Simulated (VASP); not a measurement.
# Zr2NbN3 (P6mm) in VASP: further runs

The runs below take Zr2NbN3 through single point, with PBE.

Program: VASP 6.6.1. These are calculated values, not measurements. Logs are shortened: lines on timing, memory, paths and dates and some standing lists are left out, and cuts for length are marked.

**1. The cell of the first run**

The structure is hexagonal, space group P6mm (No. 183). Conventional cell: a = 4.195 Å, b = 4.195 Å, c = 6.354 Å, α = 90.00°, β = 90.00°, γ = 120.00°. Zr (site symmetry 3m) has 3 N at 2.04 Å and 3 Zr at 2.42 Å within 2.7 Å. Nb (site symmetry 6mm) has 6 Zr at 3.14 Å and 12 N at 3.43 to 4.20 Å and 6 Nb at 4.19 Å within 4.3 Å. Within 2.7 Å of N (site symmetry 2mm) lie 2 Zr at 2.04 Å and 4 N at 2.10 Å.

The cell was generated, and may not be a known phase.

**2. Single point, PBE**

Input file INCAR:

```
PREC = Accurate ; ENCUT = 520
EDIFF = 1E-7 ; ISMEAR = 0
SIGMA = 0.1 ; LREAL = F
LASPH = T ; NELM = 100
ALGO = Normal ; ISIF = 2
LWAVE = F ; LCHARG = F
GGA = PE ; NBANDS = 35
```

Input file KPOINTS:

```
Automatic mesh
0
Gamma
  6 6 4
```

Input file POSCAR:

```
Zr2NbN3
1.0
    4.1946216500      0.0000000000      0.0000000000
   -2.0973108200      3.6326489100      0.0000000000
    0.0000000000      0.0000000000      6.3535157400
Zr Nb N
2 1 3
Direct
    0.3333333300      0.6666666700      0.2052294500
    0.6666666700      0.3333333300      0.2052294500
    0.0000000000      0.0000000000      0.5201331500
    0.5000000000      0.0000000000      0.9468668500
    0.0000000000      0.5000000000      0.9468668500
    0.5000000000      0.5000000000      0.9468668500
```

Potentials or basis: VASP PAW PBE potentials, release 64 (Zr_sv, Nb_sv, N).

Command:

```bash
> cat potpaw_PBE.64/Zr_sv/POTCAR potpaw_PBE.64/Nb_sv/POTCAR potpaw_PBE.64/N/POTCAR > POTCAR
> mpirun -np 1 vasp_std > vasp.out
```

OUTCAR:

```text
PREC = Accurate
   ENCUT = 520
   EDIFF = 1E-7
   ISMEAR = 0
   LREAL = F
   LASPH = T
   NELM = 100
   ISIF = 2
   GGA = PE

 ion  position               nearest neighbor table
   1  0.333  0.667  0.205-   4 2.04   5 2.04   6 2.04   2 2.42   2 2.42   2 2.42   3 3.14   3 3.14
                             3 3.14
   2  0.667  0.333  0.205-   4 2.04   5 2.04   6 2.04   1 2.42   1 2.42   1 2.42   3 3.14   3 3.14
                             3 3.14
   3  0.000  0.000  0.520-   1 3.14   2 3.14   1 3.14   2 3.14   2 3.14   1 3.14
   4  0.500  0.000  0.947-   1 2.04   2 2.04
   5  0.000  0.500  0.947-   1 2.04   2 2.04
   6  0.500  0.500  0.947-   1 2.04   2 2.04

  LATTYP: Found a hexagonal cell.
 ALAT       =     4.1946216500
 C/A-ratio  =     1.5146814827

  Lattice vectors:

 A1 = (   4.1946216500,   0.0000000000,   0.0000000000)
 A2 = (  -2.0973108200,   3.6326489100,   0.0000000000)
 A3 = (   0.0000000000,   0.0000000000,   6.3535157400)

Analysis of symmetry for initial positions (statically):
=====================================================================
 Subroutine PRICEL returns:
 Original cell was already a primitive cell.

 Routine SETGRP: Setting up the symmetry group for a
 hexagonal supercell.

 Subroutine GETGRP returns: Found 12 space group operations
 (whereof 12 operations were pure point group operations)
 out of a pool of 24 trial point group operations.

The static configuration has the point symmetry C_6v.

Analysis of symmetry for dynamics (positions and initial velocities):
=====================================================================
 Subroutine PRICEL returns:
 Original cell was already a primitive cell.

 Routine SETGRP: Setting up the symmetry group for a
 hexagonal supercell.

 Subroutine GETGRP returns: Found 12 space group operations
 (whereof 12 operations were pure point group operations)
 out of a pool of 24 trial point group operations.

The dynamic configuration has the point symmetry C_6v.

 Subroutine INISYM returns: Found 12 space group operations
 (whereof 12 operations are pure point group operations),
 and found     1 'primitive' translations

----------------------------------------------------------------------------------------

                                     Primitive cell

  volume of cell :      96.8123

  direct lattice vectors                    reciprocal lattice vectors
     4.194621650  0.000000000  0.000000000     0.238400524  0.137640606  0.000000000
    -2.097310820  3.632648910  0.000000000     0.000000000  0.275281213  0.000000000
     0.000000000  0.000000000  6.353515740     0.000000000  0.000000000  0.157393173

  length of vectors
     4.194621650  4.194621649  6.353515740     0.275281213  0.275281213  0.157393173

  position of ions in fractional coordinates (direct lattice)
     0.333333330  0.666666670  0.205229450
     0.666666670  0.333333330  0.205229450
     0.000000000  0.000000000  0.520133150
     0.500000000  0.000000000  0.946866850
     0.000000000  0.500000000  0.946866850
     0.500000000  0.500000000  0.946866850

  ion indices of the primitive-cell ions
   primitive index   ion index
                 1           1
                 2           2
                 3           3
                 4           4
                 5           5
                 6           6

----------------------------------------------------------------------------------------

 KPOINTS: Automatic mesh

Automatic generation of k-mesh.
 Grid dimensions read from file:
 generate k-points for:    6    6    4

 Generating k-lattice:

  Cartesian coordinates                     Fractional coordinates (reciprocal lattice)
     0.039733421  0.022940101  0.000000000     0.166666667 -0.000000000  0.000000000
     0.000000000  0.045880202  0.000000000     0.000000000  0.166666667  0.000000000
     0.000000000  0.000000000  0.039348293     0.000000000  0.000000000  0.250000000

  Length of vectors
     0.045880202  0.045880202  0.039348293

  Shift w.r.t. Gamma in fractional coordinates (k-lattice)
     0.000000000  0.000000000  0.000000000

 Subroutine IBZKPT returns following result:
 ===========================================

 Found     21 irreducible k-points:

 Following reciprocal coordinates:
            Coordinates               Weight
  0.000000  0.000000  0.000000      1.000000
  0.166667  0.000000  0.000000      6.000000
  0.333333  0.000000  0.000000      6.000000
  0.500000  0.000000  0.000000      3.000000
  0.166667  0.166667  0.000000      6.000000
  0.333333  0.166667  0.000000     12.000000
[... 13 lines left out ...]
  0.333333  0.166667  0.500000     12.000000
  0.333333  0.333333  0.500000      2.000000
   k-points           NKPTS =     21   k-points in BZ     NKDIM =     21   number of bands    NBANDS=     35
   number of dos      NEDOS =    301   number of ions     NIONS =      6
   total plane-waves  NPLWV =  49152
   dimension x,y,z NGX =    32 NGY =   32 NGZ =   48
   dimension x,y,z NGXF=    64 NGYF=   64 NGZF=   96
   ions per type =               2   1   3
   NGX,Y,Z   is equivalent  to a cutoff of  12.68, 12.68, 12.56 a.u.
   NGXF,Y,Z  is equivalent  to a cutoff of  25.37, 25.37, 25.12 a.u.
 SYSTEM =  unknown system
   PREC   = accura    normal or accurate (medium, high low for compatibility)
   ISTART =      0    job   : 0-new  1-cont  2-samecut
   ICHARG =      2    charge: 1-file 2-atom 10-const
   ISPIN  =      1    spin polarized calculation?
   LNONCOLLINEAR =      F non collinear calculations
   LSORBIT =      F    spin-orbit coupling
   LASPH  =      T    aspherical Exc in radial PAW
   ENCUT  =  520.0 eV  38.22 Ry    6.18 a.u.   7.80  7.80 11.81*2*pi/ulx,y,z
   NELM   =    100;   NELMIN=  2; NELMDL= -5     # of ELM steps
   EDIFF  = 0.1E-06   stopping-criterion for ELM
   LREAL  =      F    real-space projection
   EDIFFG = 0.1E-05   stopping-criterion for IOM
   NSW    =      0    number of steps for IOM
   IBRION =     -1    ionic relax: 0-MD 1-quasi-New 2-CG
   NFREE  =      0    steps in history (QN), initial steepest desc. (CG)
   ISIF   =      2    stress and relaxation
   ISYM   =      2    0-nonsym 1-usesym 2-fastsym
   POTIM  = 0.5000    time-step for ionic-motion
   TEBEG  =    0.0;   TEEND  =   0.0 temperature during run
   PSTRESS=    0.0 pullay stress
   NELECT =      52.0000    total number of electrons
   NUPDOWN=      -1.0000    fix difference up-down
   EMIN   =  10.00;   EMAX   =-10.00  energy-range for DOS
   EFERMI =   0.00;   METHOD = LEGACY
   ISMEAR =     0;   SIGMA  =   0.10  broadening in eV -4-tet -1-fermi 0-gaus
   EFERMI_NEDOS =   21; number of points for ismear=-14 and -15
   IALGO  =     38    algorithm
   IMIX   =      4    mixing-type and parameters
     AMIX     =   0.40;   BMIX     =  1.00
     AMIX_MAG =   1.60;   BMIX_MAG =  1.00
  volume/ion in A,a.u.               =      16.14       108.89
  Fermi-wavevector in a.u.,A,eV,Ry     =   1.330758  2.514768 24.094796  1.770918
  Thomas-Fermi vector in A             =   2.459821
   LORBIT       =      0    0 simple, 1 ext, 2 COOP (PROOUT), +10 PAW based schemes
   GGA     = PE    functional components
   LHFCALC =     F    Hartree Fock is set to
   AEXX    =    0.0000 exact exchange contribution
   IVDW    =     0    specifies the selected vdW correction
   LEPSILON=     F    determine dielectric tensor
   LRPA    =     F    only Hartree local field effects (RPA)
 non-spin polarized calculation
 Gauss-broadening in eV      SIGMA  =   0.10
  energy-cutoff  :      520.00
  volume of cell :       96.81
 maximum number of plane-waves:      2640
 NGX is ok and might be reduce to    32

 number of electron      51.9999996 magnetization

 Free energy of the ion-electron system (eV)
  ---------------------------------------------------
  ext. energy  EPLUGINS =         0.00000000
  ---------------------------------------------------
  free energy    TOTEN  =       -39.64625881 eV

  energy without entropy =      -39.63245348  energy(sigma->0) =      -39.63935615

 E-fermi :   6.4969     XC(G=0): -10.6786

 val. band max:        6.4764953267   @ k =   0.1667   0.0000   0.0000
 cond. band min:       6.5238645601   @ k =   0.1667   0.0000   0.5000
 fundamental gap:      0.0473692335
 Fermi energy:         6.4968676512

 k-point     1 :       0.0000    0.0000    0.0000
  band No.  band energies     occupation
      1     -48.8769      2.00000
      2     -41.8773      2.00000
      3     -40.5491      2.00000
      4     -24.8815      2.00000
      5     -24.8815      2.00000
      6     -24.8597      2.00000
[... 27 lines left out ...]
     34      10.8691      0.00000
     35      10.8691      0.00000

 k-point     2 :       0.1667    0.0000    0.0000
  band No.  band energies     occupation
      1     -48.8766      2.00000
      2     -41.8064      2.00000
      3     -40.6363      2.00000
      4     -24.8881      2.00000
      5     -24.8836      2.00000
      6     -24.8594      2.00000
[... 27 lines left out ...]
     34      10.4542      0.00000
     35      11.1797      0.00000

 k-point     3 :       0.3333    0.0000    0.0000
  band No.  band energies     occupation
      1     -48.8760      2.00000
      2     -41.6198      2.00000
      3     -40.8556      2.00000
      4     -24.9002      2.00000
      5     -24.8879      2.00000
      6     -24.8594      2.00000
[... 27 lines left out ...]
     34       9.5512      0.00000
     35      11.3042      0.00000

 k-point     4 :       0.5000    0.0000    0.0000
  band No.  band energies     occupation
      1     -48.8757      2.00000
      2     -41.4661      2.00000
      3     -41.0255      2.00000
      4     -24.9058      2.00000
      5     -24.8901      2.00000
      6     -24.8598      2.00000
[... 27 lines left out ...]
     34       9.6492      0.00000
     35      11.0520      0.00000

 k-point     5 :       0.1667    0.1667    0.0000
  band No.  band energies     occupation
      1     -48.8762      2.00000
      2     -41.6751      2.00000
      3     -40.7921      2.00000
      4     -24.8965      2.00000
      5     -24.8875      2.00000
      6     -24.8595      2.00000
[... 524 lines left out ...]
 k-point    19 :       0.1667    0.1667    0.5000
  band No.  band energies     occupation
      1     -48.8762      2.00000
      2     -41.6751      2.00000
      3     -40.7921      2.00000
      4     -24.8966      2.00000
      5     -24.8874      2.00000
      6     -24.8594      2.00000
[... 27 lines left out ...]
     34       9.9284      0.00000
     35      10.6738      0.00000

 k-point    20 :       0.3333    0.1667    0.5000
  band No.  band energies     occupation
      1     -48.8757      2.00000
      2     -41.4661      2.00000
      3     -41.0254      2.00000
      4     -24.9032      2.00000
      5     -24.8922      2.00000
      6     -24.8607      2.00000
[... 27 lines left out ...]
     34       9.5347      0.00000
     35      10.1416      0.00000

 k-point    21 :       0.3333    0.3333    0.5000
  band No.  band energies     occupation
      1     -48.8756      2.00000
      2     -41.2498      2.00000
      3     -41.2498      2.00000
      4     -24.8992      2.00000
      5     -24.8992      2.00000
      6     -24.8620      2.00000
[... 27 lines left out ...]
     34       9.4938      0.00000
     35       9.4938      0.00000

------------------------ aborting loop because EDIFF is reached ----------------------------------------

  FORCE on cell =-STRESS in cart. coord.  units (eV):
  Direction    XX          YY          ZZ          XY          YZ          ZX
  --------------------------------------------------------------------------------------
  -------------------------------------------------------------------------------------
  Total       16.3309533     16.3309533      8.8592625      0.0000000      0.0000000     -0.0000000
  in kB      270.2662332    270.2662335    146.6148027      0.0000004      0.0000000     -0.0000000
  external PRESSURE =     229.0490898 kB  Pullay stress =       0.0000000 kB

 VOLUME and BASIS-vectors are now :
 -----------------------------------------------------------------------------
  energy-cutoff  :      520.00
  volume of cell :       96.81
      direct lattice vectors                 reciprocal lattice vectors
     4.194621650  0.000000000  0.000000000     0.238400524  0.137640606  0.000000000
    -2.097310820  3.632648910  0.000000000     0.000000000  0.275281213  0.000000000
     0.000000000  0.000000000  6.353515740     0.000000000  0.000000000  0.157393173

 POSITION                                       TOTAL-FORCE (eV/Angst)
 -----------------------------------------------------------------------------------
     -0.00000      2.42177      1.30393         0.000000      0.000000      4.690033
      2.09731      1.21088      1.30393        -0.000000      0.000000      4.690033
      0.00000      0.00000      3.30467        -0.000000     -0.000000      1.046389
      2.09731      0.00000      6.01593        -0.000000     -0.000000     -3.475485
     -1.04866      1.81632      6.01593        -0.000000      0.000000     -3.475485
      1.04866      1.81632      6.01593        -0.000000      0.000000     -3.475485
 -----------------------------------------------------------------------------------
    total drift:                               -0.000000     -0.000000     -0.000046

  FREE ENERGIE OF THE ION-ELECTRON SYSTEM (eV)
  ---------------------------------------------------
  free  energy   TOTEN  =       -39.6462588139 eV

  energy  without entropy=      -39.6324534817  energy(sigma->0) =      -39.63935615
```

Wall time 39 s (1 thread of Intel Xeon 6975P-C (Granite Rapids), shared host); peak memory 0.25 GiB.

Results:

```
Free energy            : -39.6463 eV
Pressure               : 22.9 GPa
Largest force          : 4.690 eV/Å
Band gap on the k mesh : zero (bands 26 and 27 overlap by 0.45 eV)
```

Forces on the atoms (eV/Å):
```
Zr   0.000  0.000  4.690
Zr   0.000  0.000  4.690
Nb   0.000  0.000  1.046
N    0.000  0.000 -3.475
N    0.000  0.000 -3.475
N    0.000  0.000 -3.475
```

Levels at points of the mesh, in eV from the Fermi level:
```csv
k point,band 22,band 23,band 24,band 25,band 26,band 27,band 28,band 29,band 30,band 31
"(0.00, 0.00, 0.00)",-2.35,-1.94,-0.56,-0.56,0.19,0.19,2.04,2.53,2.53,2.83
"(0.50, 0.00, 0.00)",-1.63,-1.04,-1.02,-0.10,-0.06,-0.03,0.98,1.01,1.43,1.44
"(0.00, 0.00, 0.50)",-2.09,-1.12,-0.54,-0.54,-0.26,-0.26,1.66,2.46,2.46,2.84
"(0.50, 0.00, 0.50)",-1.81,-1.09,-1.05,-0.54,-0.46,0.65,1.04,1.28,1.38,1.70
```

Caveat: the stress differs along the axes, from 15 to 27 GPa; forces of over 1 eV/Å act on the atoms, so gaps and moduli don't describe the material at rest.

**3. Single point, PBE, collinear spin, zero start**

Input file INCAR:

```
  PREC = Accurate
  ENCUT = 520
  EDIFF = 1E-7
  ISMEAR = 0
  SIGMA = 0.1
  LREAL = False
  LASPH = True
  NELM = 150
  ALGO = Normal
  ISIF = 2
  LWAVE = False
  LCHARG = True
  ISPIN = 2
  MAGMOM = 0 0 0 0 0 0
  LORBIT = 11
  LMAXMIX = 4
  GGA = PE
  LELF = True
  LVHAR = True
  NBANDS = 39
```

Input file KPOINTS:

```
regular mesh
0
Gamma
  6 6 4
```

POSCAR is that of step 2.

Potentials or basis: VASP PAW PBE potentials, release 64 (Zr_sv, Nb_sv, N).

Command:

```bash
> cat potpaw_PBE.64/Zr_sv/POTCAR potpaw_PBE.64/Nb_sv/POTCAR potpaw_PBE.64/N/POTCAR > POTCAR
> mpirun -np 1 vasp_std > vasp.out
```

It took 76 s on 1 thread of Intel Xeon 6975P-C (Granite Rapids), shared host; peak memory 0.32 GiB.

The run converged. Its results:

| Item | Value |
| --- | --- |
| Free energy | -39.6463 eV |
| Pressure | 22.9 GPa |
| Largest force | 4.690 eV/Å |
| Band gap on the k mesh | zero (filled and empty bands overlap) |
| Net moment | 0.00 μB per cell |
| Valence electrons inside the program's atomic spheres | Zr 10.63; Nb 10.44; N 3.52 |

Forces on the atoms (eV/Å):
```
Zr   0.000  0.000  4.690
Zr   0.000  0.000  4.690
Nb   0.000  0.000  1.047
N    0.000  0.000 -3.475
N    0.000  0.000 -3.475
N    0.000  0.000 -3.475
```

Stress tensor (GPa, compression positive):
```
27.03  0.00  0.00
 0.00 27.03  0.00
 0.00  0.00 14.66
```

Levels at points of the mesh, in eV from the Fermi level:
Spin up:
```
           k point  band 22  band 23  band 24  band 25  band 26  band 27  band 28  band 29  band 30  band 31
(0.00, 0.00, 0.00)    -2.35    -1.94    -0.56    -0.56     0.19     0.19     2.04     2.53     2.53     2.83
(0.50, 0.00, 0.00)    -1.63    -1.04    -1.02    -0.10    -0.06    -0.03     0.98     1.01     1.43     1.44
(0.00, 0.00, 0.50)    -2.09    -1.12    -0.54    -0.54    -0.26    -0.26     1.66     2.46     2.46     2.84
(0.50, 0.00, 0.50)    -1.81    -1.09    -1.05    -0.54    -0.46     0.65     1.04     1.28     1.38     1.70
```
Spin down:
```csv
k point,band 23,band 24,band 25,band 26,band 27,band 28,band 29,band 30
"(0.00, 0.00, 0.00)",-1.94,-0.56,-0.56,0.19,0.19,2.04,2.53,2.53
"(0.50, 0.00, 0.00)",-1.04,-1.02,-0.10,-0.06,-0.03,0.98,1.01,1.43
"(0.00, 0.00, 0.50)",-1.12,-0.54,-0.54,-0.26,-0.26,1.66,2.46,2.46
"(0.50, 0.00, 0.50)",-1.09,-1.05,-0.54,-0.46,0.65,1.04,1.28,1.38
```

Caveat: the stress differs along the axes, from 15 to 27 GPa; forces of over 1 eV/Å act on the atoms, so gaps and moduli don't describe the material at rest.

The gap in the log of VASP goes by the Fermi energy; the results here count the filled bands.